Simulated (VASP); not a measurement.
# Zn4Se3S (Cm) in VASP: a series of runs

Runs on Zn4Se3S. Level: LDA. Tasks: single point.

All numbers are computed with VASP 6.6.1; they aren't measurements. Logs are shortened: lines on timing, memory, paths and dates and some standing lists are left out, and cuts for length are marked.

### 1 The cell of the first run

The structure is monoclinic, space group Cm (No. 8). The conventional cell has a = 12.877 Å, b = 3.884 Å, c = 6.727 Å, α = 90.00°, β = 100.05°, γ = 90.00°. Within 3.0 Å of Zn (site symmetry m) lie 1 S at 2.29 Å and 3 Se at 2.39 to 2.40 Å. Zn (site symmetry m) has 2 S at 2.32 Å and 2 Se at 2.41 to 2.42 Å within 3.1 Å. Within 3.2 Å of Zn (site symmetry m) lie 4 Se at 2.39 to 2.40 Å. Within 3.0 Å of Zn (site symmetry m) lie 1 S at 2.30 Å and 3 Se at 2.41 Å. S (site symmetry m) has 4 Zn at 2.29 to 2.32 Å within 3.0 Å. Within 3.2 Å of Se (site symmetry m) lie 4 Zn at 2.39 to 2.41 Å. Within 3.2 Å of Se (site symmetry m) lie 4 Zn at 2.40 to 2.42 Å. Se (site symmetry m) has 4 Zn at 2.39 to 2.41 Å within 3.2 Å.

### 2 Single point, LDA

Input file INCAR:

```
SYSTEM = Zn4Se3S
PREC = Accurate ; ENCUT = 520
EDIFF = 1E-6 ; ISMEAR = 0
SIGMA = 0.1 ; LREAL = .False.
LASPH = .True. ; NELM = 80
ALGO = Normal ; ISIF = 2
LWAVE = .False. ; LCHARG = .False.
GGA = CA ; NBANDS = 46
```

Input file KPOINTS:

```
regular mesh
0
Gamma
  6 6 4
  0 0 0
```

Input file POSCAR:

```
Zn4Se3S
1.0
   -2.7463635435      2.7463635435      0.0000000000
   -2.7452308873     -5.4915944308      2.7439914901
    2.7467868278      2.7467868278      5.4915181452
Zn S Se
4 1 3
Direct
    0.0074997606      0.0149995212      0.0026133574
    0.7453684973      0.4907369945      0.2379351977
    0.4986024507     -0.0027950987      0.4994175159
    0.2486683215      0.4973366430      0.7604390373
    0.1880312561      0.3760625123      0.0630577891
    0.9354853776      0.8709707552      0.3081114765
    0.6876448081      0.3752896163      0.5619021343
    0.4386995281      0.8773990561      0.8165234918
```

Potentials or basis: VASP PAW LDA potentials, release 64 (Zn, S, Se).

Command:

```console
$ cat potpaw_LDA.64/Zn/POTCAR potpaw_LDA.64/S/POTCAR potpaw_LDA.64/Se/POTCAR > POTCAR
$ mpirun -np 1 vasp_std > vasp.out
```

OUTCAR:

```text
SYSTEM = Zn4Se3S
   PREC = Accurate
   ENCUT = 520
   EDIFF = 1E-6
   ISMEAR = 0
   LREAL = .False.
   LASPH = .True.
   NELM = 80
   ISIF = 2
   GGA = CA

 ion  position               nearest neighbor table
   1  0.007  0.015  0.003-   5 2.29   8 2.39   8 2.39   6 2.40
   2  0.745  0.491  0.238-   5 2.32   5 2.32   6 2.41   7 2.42
   3  0.499  0.997  0.499-   8 2.39   6 2.39   6 2.39   7 2.40
   4  0.249  0.497  0.760-   5 2.30   7 2.41   7 2.41   8 2.41
   5  0.188  0.376  0.063-   1 2.29   4 2.30   2 2.32   2 2.32
   6  0.935  0.871  0.308-   3 2.39   3 2.39   1 2.40   2 2.41
   7  0.688  0.375  0.562-   3 2.40   4 2.41   4 2.41   2 2.42
   8  0.439  0.877  0.817-   3 2.39   1 2.39   1 2.39   4 2.41

  LATTYP: Found a base centered monoclinic cell.
 ALAT       =    12.8766664876
 B/A-ratio  =     0.3016265564
 C/A-ratio  =     0.5223827109
 COS(beta)  =    -0.1744750757

  Lattice vectors:

 A1 = (  -5.4915944308,  -2.7452308873,   2.7439914901)
 A2 = (  -2.7452308873,  -5.4915944308,   2.7439914901)
 A3 = (   2.7467868278,   2.7467868278,   5.4915181452)

Analysis of symmetry for initial positions (statically):
=====================================================================
 Subroutine PRICEL returns:
 Original cell was already a primitive cell.

 Routine SETGRP: Setting up the symmetry group for a
 base centered monoclinic supercell.

 Subroutine GETGRP returns: Found  2 space group operations
 (whereof  2 operations were pure point group operations)
 out of a pool of  4 trial point group operations.

The static configuration has the point symmetry C_1h.

Analysis of symmetry for dynamics (positions and initial velocities):
=====================================================================
 Subroutine PRICEL returns:
 Original cell was already a primitive cell.

 Routine SETGRP: Setting up the symmetry group for a
 base centered monoclinic supercell.

 Subroutine GETGRP returns: Found  2 space group operations
 (whereof  2 operations were pure point group operations)
 out of a pool of  4 trial point group operations.

The dynamic configuration has the point symmetry C_1h.

 Subroutine INISYM returns: Found  2 space group operations
 (whereof  2 operations are pure point group operations),
 and found     1 'primitive' translations

----------------------------------------------------------------------------------------

                                     Primitive cell

  volume of cell :     165.6249

  direct lattice vectors                    reciprocal lattice vectors
    -2.746363543  2.746363543  0.000000000    -0.227588622  0.136529232  0.045546737
    -2.745230887 -5.491594431  2.743991490    -0.091059389 -0.091059389  0.091093473
     2.746786828  2.746786828  5.491518145     0.045500385  0.045500385  0.136581591

  length of vectors
     3.883944570  6.724833925  6.726547948     0.269279255  0.157739170  0.150980466

  position of ions in fractional coordinates (direct lattice)
     0.007499761  0.014999521  0.002613357
     0.745368497  0.490736994  0.237935198
     0.498602451  0.997204901  0.499417516
     0.248668321  0.497336643  0.760439037
     0.188031256  0.376062512  0.063057789
     0.935485378  0.870970755  0.308111477
     0.687644808  0.375289616  0.561902134
     0.438699528  0.877399056  0.816523492

  ion indices of the primitive-cell ions
   primitive index   ion index
                 1           1
                 2           2
                 3           3
                 4           4
                 5           5
                 6           6
                 7           7
                 8           8

----------------------------------------------------------------------------------------

 KPOINTS: regular mesh

Automatic generation of k-mesh.
 Grid dimensions read from file:
 generate k-points for:    6    6    4

 Generating k-lattice:

  Cartesian coordinates                     Fractional coordinates (reciprocal lattice)
    -0.037931437  0.022754872  0.007591123     0.166666667  0.000000000 -0.000000000
    -0.015176565 -0.015176565  0.015182246     0.000000000  0.166666667  0.000000000
     0.011375096  0.011375096  0.034145398     0.000000000 -0.000000000  0.250000000

  Length of vectors
     0.044879876  0.026289862  0.037745116

  Shift w.r.t. Gamma in fractional coordinates (k-lattice)
     0.000000000  0.000000000  0.000000000

 Subroutine IBZKPT returns following result:
 ===========================================

 Found     47 irreducible k-points:

 Following reciprocal coordinates:
            Coordinates               Weight
  0.000000  0.000000  0.000000      1.000000
  0.166667 -0.000000  0.000000      4.000000
  0.333333 -0.000000  0.000000      4.000000
  0.500000 -0.000000  0.000000      2.000000
  0.000000  0.166667  0.000000      2.000000
  0.166667  0.166667  0.000000      4.000000
[... 16 lines left out ...]
  0.500000  0.166667  0.250000      4.000000
 -0.333333  0.166667  0.250000      4.000000
 [... further k-points ...]
   k-points           NKPTS =     47   k-points in BZ     NKDIM =     47   number of bands    NBANDS=     46
   number of dos      NEDOS =    301   number of ions     NIONS =      8
   total plane-waves  NPLWV =  75000
   dimension x,y,z NGX =    30 NGY =   50 NGZ =   50
   dimension x,y,z NGXF=    60 NGYF=  100 NGZF=  100
   ions per type =               4   1   3
   NGX,Y,Z   is equivalent  to a cutoff of  12.84, 12.36, 12.36 a.u.
   NGXF,Y,Z  is equivalent  to a cutoff of  25.68, 24.72, 24.71 a.u.
 SYSTEM =  Zn4Se3S
   PREC   = accura    normal or accurate (medium, high low for compatibility)
   ISTART =      0    job   : 0-new  1-cont  2-samecut
   ICHARG =      2    charge: 1-file 2-atom 10-const
   ISPIN  =      1    spin polarized calculation?
   LNONCOLLINEAR =      F non collinear calculations
   LSORBIT =      F    spin-orbit coupling
   LASPH  =      T    aspherical Exc in radial PAW
   ENCUT  =  520.0 eV  38.22 Ry    6.18 a.u.   7.22 12.50 12.51*2*pi/ulx,y,z
   NELM   =     80;   NELMIN=  2; NELMDL= -5     # of ELM steps
   EDIFF  = 0.1E-05   stopping-criterion for ELM
   LREAL  =      F    real-space projection
   EDIFFG = 0.1E-04   stopping-criterion for IOM
   NSW    =      0    number of steps for IOM
   IBRION =     -1    ionic relax: 0-MD 1-quasi-New 2-CG
   NFREE  =      0    steps in history (QN), initial steepest desc. (CG)
   ISIF   =      2    stress and relaxation
   ISYM   =      2    0-nonsym 1-usesym 2-fastsym
   POTIM  = 0.5000    time-step for ionic-motion
   TEBEG  =    0.0;   TEEND  =   0.0 temperature during run
   PSTRESS=    0.0 pullay stress
   NELECT =      72.0000    total number of electrons
   NUPDOWN=      -1.0000    fix difference up-down
   EMIN   =  10.00;   EMAX   =-10.00  energy-range for DOS
   EFERMI =   0.00;   METHOD = LEGACY
   ISMEAR =     0;   SIGMA  =   0.10  broadening in eV -4-tet -1-fermi 0-gaus
   EFERMI_NEDOS =   21; number of points for ismear=-14 and -15
   IALGO  =     38    algorithm
   IMIX   =      4    mixing-type and parameters
     AMIX     =   0.40;   BMIX     =  1.00
     AMIX_MAG =   1.60;   BMIX_MAG =  1.00
  volume/ion in A,a.u.               =      20.70       139.71
  Fermi-wavevector in a.u.,A,eV,Ry     =   1.240158  2.343559 20.925657  1.537992
  Thomas-Fermi vector in A             =   2.374611
   LORBIT       =      0    0 simple, 1 ext, 2 COOP (PROOUT), +10 PAW based schemes
   GGA     = CA    functional components
   LHFCALC =     F    Hartree Fock is set to
   AEXX    =    0.0000 exact exchange contribution
   IVDW    =     0    specifies the selected vdW correction
   LEPSILON=     F    determine dielectric tensor
   LRPA    =     F    only Hartree local field effects (RPA)
 non-spin polarized calculation
 Gauss-broadening in eV      SIGMA  =   0.10
  energy-cutoff  :      520.00
  volume of cell :      165.62
 maximum number of plane-waves:      4488
 NGX is ok and might be reduce to    30

 number of electron      72.0000022 magnetization

 Free energy of the ion-electron system (eV)
  ---------------------------------------------------
  ext. energy  EPLUGINS =         0.00000000
  ---------------------------------------------------
  free energy    TOTEN  =       -30.26525480 eV

  energy without entropy =      -30.26525480  energy(sigma->0) =      -30.26525480

 E-fermi :   2.6771     XC(G=0): -10.0517

 val. band max:        2.2242730724   @ k =   0.0000   0.0000   0.0000
 cond. band min:       3.6458205240   @ k =   0.0000   0.0000   0.0000
 fundamental gap:      1.4215474516
 Fermi energy:         2.6771322468

 k-point     1 :       0.0000    0.0000    0.0000
  band No.  band energies     occupation
      1     -11.4946      2.00000
      2     -10.5533      2.00000
      3     -10.4232      2.00000
      4     -10.3834      2.00000
      5      -4.7717      2.00000
      6      -4.7666      2.00000
[... 38 lines left out ...]
     45       8.0606      0.00000
     46       8.5602      0.00000

 k-point     2 :       0.1667   -0.0000    0.0000
  band No.  band energies     occupation
      1     -11.3427      2.00000
      2     -10.4958      2.00000
      3     -10.3974      2.00000
      4     -10.3244      2.00000
      5      -4.7663      2.00000
      6      -4.7283      2.00000
[... 38 lines left out ...]
     45       8.3715      0.00000
     46       8.5741      0.00000

 k-point     3 :       0.3333   -0.0000    0.0000
  band No.  band energies     occupation
      1     -10.9540      2.00000
      2     -10.3759      2.00000
      3     -10.3214      2.00000
      4     -10.2893      2.00000
      5      -4.7290      2.00000
      6      -4.6936      2.00000
[... 1018 lines left out ...]
     45       9.0198      0.00000
     46       9.2656      0.00000

 k-point    24 :      -0.3333    0.1667    0.2500
  band No.  band energies     occupation
      1     -10.9222      2.00000
      2     -10.4980      2.00000
      3     -10.2930      2.00000
      4     -10.2233      2.00000
      5      -4.7235      2.00000
      6      -4.6907      2.00000
[... 38 lines left out ...]
     45       9.0129      0.00000
     46       9.1206      0.00000

 [... further k-points ...]

------------------------ aborting loop because EDIFF is reached ----------------------------------------

  FORCE on cell =-STRESS in cart. coord.  units (eV):
  Direction    XX          YY          ZZ          XY          YZ          ZX
  --------------------------------------------------------------------------------------
  -------------------------------------------------------------------------------------
  Total        0.7289141      0.7289141      0.7082758      0.0241531     -0.0200953     -0.0200953
  in kB        7.0511701      7.0511701      6.8515252      0.2336461     -0.1943925     -0.1943926
  external PRESSURE =       6.9846218 kB  Pullay stress =       0.0000000 kB

 VOLUME and BASIS-vectors are now :
 -----------------------------------------------------------------------------
  energy-cutoff  :      520.00
  volume of cell :      165.62
      direct lattice vectors                 reciprocal lattice vectors
    -2.746363543  2.746363543  0.000000000    -0.227588622  0.136529232  0.045546737
    -2.745230887 -5.491594431  2.743991490    -0.091059389 -0.091059389  0.091093473
     2.746786828  2.746786828  5.491518145     0.045500385  0.045500385  0.136581591

 POSITION                                       TOTAL-FORCE (eV/Angst)
 -----------------------------------------------------------------------------------
     -0.05460     -0.05460      0.05551         0.005156      0.005156     -0.023076
     -2.74068      0.00568      2.65320        -0.014549     -0.014549      0.019920
     -2.73511     -2.73511      5.47888         0.023570      0.023570      0.000398
      0.04053      0.04053      5.54065        -0.004843     -0.004843     -0.019175
     -1.37557     -1.37557      1.37820        -0.013072     -0.013072      0.037507
     -4.11388     -1.36752      4.08194         0.010704      0.010704     -0.009961
     -1.37535      1.37101      4.11549        -0.010821     -0.010821      0.010190
     -1.37068     -1.37068      6.89153         0.003856      0.003856     -0.015801
 -----------------------------------------------------------------------------------
    total drift:                               -0.000697     -0.000286     -0.000050

  FREE ENERGIE OF THE ION-ELECTRON SYSTEM (eV)
  ---------------------------------------------------
  free  energy   TOTEN  =       -30.2652547983 eV

  energy  without entropy=      -30.2652547983  energy(sigma->0) =      -30.26525480
```

Run time: 5.5 min. Hardware: 1 thread of Intel Xeon 8481C, shared host; peak memory 0.41 GiB.

Results:

| Property | Result |
| --- | --- |
| Free energy | -30.2653 eV |
| Pressure | 0.7 GPa |
| Largest force | 0.042 eV/Å |
| Band gap on the k mesh | 1.42 eV |

Forces on the atoms (eV/Å):
```
Zn   0.005  0.005 -0.023
Zn  -0.015 -0.015  0.020
Zn   0.024  0.024  0.000
Zn  -0.005 -0.005 -0.019
S   -0.013 -0.013  0.038
Se   0.011  0.011 -0.010
Se  -0.011 -0.011  0.010
Se   0.004  0.004 -0.016
```

Levels at points of the mesh, in eV from the valence-band top:
```csv
k point,band 33,band 34,band 35,band 36,band 37,band 38,band 39,band 40
"(0.00, 0.00, 0.00)",-0.98,-0.08,-0.03,0.00,1.42,2.59,3.55,3.78
"(0.50, 0.00, 0.00)",-2.43,-2.28,-1.62,-1.36,4.25,4.29,4.33,4.43
"(0.00, 0.50, 0.00)",-0.80,-0.61,-0.39,-0.39,2.51,2.66,2.78,2.99
"(0.00, 0.00, 0.50)",-1.04,-0.96,-0.79,-0.78,3.38,3.60,3.90,4.07
"(0.50, 0.00, 0.50)",-1.99,-1.66,-1.02,-0.99,2.57,2.68,3.38,3.56
"(0.00, 0.50, 0.50)",-1.61,-1.61,-0.74,-0.45,3.35,3.62,3.73,3.75
```

### 3 Single point, LDA

This run uses another cell than the first one, of 21.99 Å³/atom.

Input file INCAR:

```
  PREC = Accurate
  ENCUT = 520
  EDIFF = 1E-6
  ISMEAR = 0
  SIGMA = 0.1
  LREAL = F
  LASPH = T
  NELM = 100
  ALGO = Normal
  ISIF = 2
  LWAVE = F
  LCHARG = F
  NBANDS = 46
```

Input file KPOINTS:

```
regular mesh
0
Gamma
  6 6 4
```

Input file POSCAR:

```
Zn4Se3S
1.0
   -2.8017500000      2.8017500000      0.0000000000
   -2.8017500000     -5.6035000000      2.8017500000
    2.8017500000      2.8017500000      5.6035000000
Zn S Se
4 1 3
Direct
    0.0000000000      0.0000000000      0.0000000000
    0.7500000000      0.5000000000      0.2500000000
    0.5000000000      0.0000000000      0.5000000000
    0.2500000000      0.5000000000      0.7500000000
    0.1875000000      0.3750000000      0.0625000000
    0.9375000000      0.8750000000      0.3125000000
    0.6875000000      0.3750000000      0.5625000000
    0.4375000000      0.8750000000      0.8125000000
```

Potentials or basis: VASP PAW LDA potentials, release 64 (Zn, S, Se).

Command:

```console
$ cat potpaw_LDA.64/Zn/POTCAR potpaw_LDA.64/S/POTCAR potpaw_LDA.64/Se/POTCAR > POTCAR
$ mpirun -np 1 vasp_std > vasp.out
```

OUTCAR:

```text
PREC = Accurate
   ENCUT = 520
   EDIFF = 1E-6
   ISMEAR = 0
   LREAL = F
   LASPH = T
   NELM = 100
   ISIF = 2

 ion  position               nearest neighbor table
   1  0.000  0.000  0.000-   5 2.43   6 2.43   8 2.43   8 2.43
   2  0.750  0.500  0.250-   5 2.43   6 2.43   7 2.43   5 2.43
   3  0.500  0.000  0.500-   6 2.43   7 2.43   8 2.43   6 2.43
   4  0.250  0.500  0.750-   5 2.43   7 2.43   8 2.43   7 2.43
   5  0.188  0.375  0.062-   2 2.43   1 2.43   2 2.43   4 2.43
   6  0.938  0.875  0.312-   3 2.43   1 2.43   2 2.43   3 2.43
   7  0.688  0.375  0.562-   4 2.43   2 2.43   3 2.43   4 2.43
   8  0.438  0.875  0.812-   1 2.43   1 2.43   3 2.43   4 2.43

  LATTYP: Found a base centered monoclinic cell.
 ALAT       =    13.1413723551
 B/A-ratio  =     0.3015113446
 C/A-ratio  =     0.5222329679
 COS(beta)  =    -0.1740776560

  Lattice vectors:

 A1 = (  -5.6035000000,  -2.8017500000,   2.8017500000)
 A2 = (  -2.8017500000,  -5.6035000000,   2.8017500000)
 A3 = (   2.8017500000,   2.8017500000,   5.6035000000)

Analysis of symmetry for initial positions (statically):
=====================================================================
[... 194 lines left out ...]
      1     -11.7009      2.00000
      2     -10.9253      2.00000
      3     -10.8224      2.00000
      4     -10.3381      2.00000
      5      -5.0600      2.00000
      6      -5.0600      2.00000
[... 1165 lines left out ...]
     45       8.4453      0.00000
     46       8.5163      0.00000

 [... further k-points ...]

------------------------ aborting loop because EDIFF is reached ----------------------------------------

  FORCE on cell =-STRESS in cart. coord.  units (eV):
  Direction    XX          YY          ZZ          XY          YZ          ZX
  --------------------------------------------------------------------------------------
  -------------------------------------------------------------------------------------
  Total       -3.5513271     -3.5513271     -3.6036184     -0.0444653      0.0037387      0.0037387
  in kB      -32.3387425    -32.3387425    -32.8149123     -0.4049051      0.0340450      0.0340449
  external PRESSURE =     -32.4974658 kB  Pullay stress =       0.0000000 kB

 VOLUME and BASIS-vectors are now :
 -----------------------------------------------------------------------------
  energy-cutoff  :      520.00
  volume of cell :      175.95
      direct lattice vectors                 reciprocal lattice vectors
    -2.801750000  2.801750000  0.000000000    -0.223074864  0.133844918  0.044614973
    -2.801750000 -5.603500000  2.801750000    -0.089229946 -0.089229946  0.089229946
     2.801750000  2.801750000  5.603500000     0.044614973  0.044614973  0.133844918

 POSITION                                       TOTAL-FORCE (eV/Angst)
 -----------------------------------------------------------------------------------
      0.00000      0.00000      0.00000        -0.316758     -0.316758      0.316880
     -2.80175      0.00000      2.80175        -0.008495     -0.008495     -0.635475
      0.00000      2.80175      2.80175         0.005641      0.005641     -0.003840
      0.00000      0.00000      5.60350         0.319783      0.319783      0.324722
     -1.40088     -1.40088      1.40088        -0.000243     -0.000243     -0.014931
     -4.20263     -1.40088      4.20263        -0.009448     -0.009448     -0.046067
     -1.40088      1.40088      4.20263         0.018521      0.018521     -0.002913
     -1.40088     -1.40088      7.00438        -0.009001     -0.009001      0.061624
 -----------------------------------------------------------------------------------
    total drift:                                0.000036      0.000001     -0.000209

  FREE ENERGIE OF THE ION-ELECTRON SYSTEM (eV)
  ---------------------------------------------------
  free  energy   TOTEN  =       -30.0921491337 eV

  energy  without entropy=      -30.0921491337  energy(sigma->0) =      -30.09214913
```

Run time: 7.3 min. Hardware: 1 thread of Intel Xeon 8481C, shared host; peak memory 0.44 GiB.

Results:

* Free energy: -30.0921 eV
* Pressure: -3.2 GPa
* Largest force: 0.636 eV/Å
* Band gap on the k mesh: 1.25 eV

Forces in eV/Å, atoms in the order of the input:
```
Zn  -0.317 -0.317  0.317
Zn  -0.008 -0.008 -0.635
Zn   0.006  0.006 -0.004
Zn   0.320  0.320  0.325
S    0.000  0.000 -0.015
Se  -0.009 -0.009 -0.046
Se   0.019  0.019 -0.003
Se  -0.009 -0.009  0.062
```

Caveat: the cell stands under tension.
